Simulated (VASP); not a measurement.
Wanted: the native input for a VASP 6.6.1 run.

| Item | Value |
| --- | --- |
| Task | single point |
| Functional | PBEsol |
| Dispersion | D4 |
| Potentials or basis | VASP PAW PBE potentials, release 64 (Se, W_sv) |
| Cutoff | 400 eV |
| k mesh | 18 × 18 × 1 |
| Occupations | gaussian, width 0.04 eV |
| Spin | no spin polarisation |
| Dipole correction | yes |
| Further INCAR settings | ALGO = Normal; EDIFF = 1e-06; NBANDS = 20; NELMDL = -8 |

The structure of WSe2 lies in POSCAR:

```
WSe2
1.0
    3.2499138488      0.0000000000      0.0000000000
   -1.6249569244      2.8145079532      0.0000000000
    0.0000000000      0.0000000000     27.8969137865
Se W
2 1
Direct
    0.6666666667      0.3333333333      0.5877634839
    0.6666666667      0.3333333333      0.7109010265
    0.3333333333      0.6666666667      0.6508316458
```

One way to write it, as run:

INCAR

```
ALGO = Normal
DIPOL = 0.5 0.5 0.650
EDIFF = 1E-6
ENCUT = 400
GGA = PS
GGA_COMPAT = F
IDIPOL = 3
ISIF = 2
ISMEAR = 0
IVDW = 13
LASPH = T
LCHARG = T
LDIPOL = T
LELF = T
LREAL = F
LVACPOTAV = T
LVHAR = T
LWAVE = F
NBANDS = 20
NELM = 120
NELMDL = -8
PREC = Accurate
SIGMA = 0.04
```

KPOINTS

```
k-points
0
Gamma
  18 18 1
```

Potentials or basis: VASP PAW PBE potentials, release 64 (Se, W_sv).

The run is started by

```console
$ cat potpaw_PBE.64/Se/POTCAR potpaw_PBE.64/W_sv/POTCAR > POTCAR
$ mpirun -np 1 vasp_std > vasp.out
```

Results of the run:

```
Largest force              : 1.170 eV/Å
Band gap on the k mesh     : 1.51 eV (least direct gap 1.86 eV)
Dispersion energy per atom : -0.193 eV
```

Caveat: the PAW data sets were made with another functional, which shifts forces and pressure a little; spin-orbit coupling is left out, which moves the levels of the heavy elements.

Wall time 8.1 min on 1 thread of Intel Xeon 8481C, with other jobs on the host, peak memory 0.39 GiB.
